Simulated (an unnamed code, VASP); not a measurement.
ZrAs: VASP beside the unnamed code

```
CELL_PARAMETERS angstrom
0.00000 3.03868 3.03868
3.03868 0.00000 3.03868
3.03868 3.03868 0.00000
ATOMIC_POSITIONS crystal
Zr 0.00000 0.00000 0.00000
As 0.25000 0.25000 0.25000
```

Alike in both runs: task single point; functional r2SCAN; k mesh 10 × 10 × 10; occupations gaussian, width 0.05 eV; no spin polarisation.

|  | VASP | unnamed code |
| --- | --- | --- |
| version | VASP 6.6.1 | unnamed code |
| potentials or method | VASP PAW PBE potentials, release 64 (Zr_sv, As) | scalar-relativistic, plane waves, PAW |
| plane-wave cutoff (eV) | 550 | 500 |
| valence electrons in the cell | 17 | 27 |

|  | VASP | unnamed code | unnamed code less VASP |
| --- | --- | --- | --- |
| gap on the k mesh at the Fermi level (eV) | none | none | - |
| pressure (GPa) | -1.5 | -1.5 | -0.06 |

VASP's potentials were made for PBE, not for r2SCAN. A gap of «none» marks a metal or a gap that the smearing closes. The functional is the same, so the differences come from potentials, cutoffs and numerics. VASP's potentials hold 17 valence electrons a cell and the unnamed code's 27, so a difference there can come from the potentials and not from the codes.

Time and hardware:

|  | VASP | unnamed code |
| --- | --- | --- |
| wall time | not given | 6.3 s |
| run on | 1 core | 2 threads |
| processor | Intel Xeon 8481C | Arm Neoverse V2 |
| launch command | `mpirun -np 1 vasp_std > vasp.out` | `dft run input.yaml --threads 2 --pin off --max-ram 2662MiB --backend cpu --events-out ev --progress --plain --runs-dir out` |

Each run was timed once on a host shared with other jobs, which can slow it. A time includes anything else that the run computed. The unnamed code was a development build.
